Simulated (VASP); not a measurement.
Input of a VASP 6.6.1 run:

The input INCAR:

```
  PREC = Accurate
  ENCUT = 500
  EDIFF = 1E-6
  ISMEAR = -1
  SIGMA = 0.15
  LREAL = F
  LASPH = T
  NELM = 120
  ALGO = Normal
  ISIF = 2
  LWAVE = F
  LCHARG = T
  GGA = CA
  LELF = T
  LVHAR = T
  NBANDS = 20
  GGA_COMPAT = F
```

Contents of KPOINTS:

```
Automatic mesh
0
Gamma
  12 12 12
```

POSCAR

```
ZrPb
1.0
    3.5699000000      0.0000000000      0.0000000000
    0.0000000000      3.5699000000      0.0000000000
    0.0000000000      0.0000000000      3.5699000000
Zr Pb
1 1
Direct
    0.0000000000      0.0000000000      0.0000000000
    0.5000000000      0.5000000000      0.5000000000
```

Potentials or basis: VASP PAW LDA potentials, release 64 (Zr_sv, Pb_d).

Launch:

```console
$ cat potpaw_LDA.64/Zr_sv/POTCAR potpaw_LDA.64/Pb_d/POTCAR > POTCAR
$ mpirun -np 1 vasp_std > vasp.out
```

(1) Predict the band gap on the k mesh.

(2) Predict the pressure.

Results:

(1) zero (bands 13 and 14 overlap by 2.76 eV).

(2) -0.8 GPa.

Caveat: spin-orbit coupling is left out, which moves the levels of the heavy elements.

Timing: the LDA single point behind this (2 atoms in its input) needed 48 s on one MPI rank of Intel Xeon 8481C. The host was shared with other jobs.
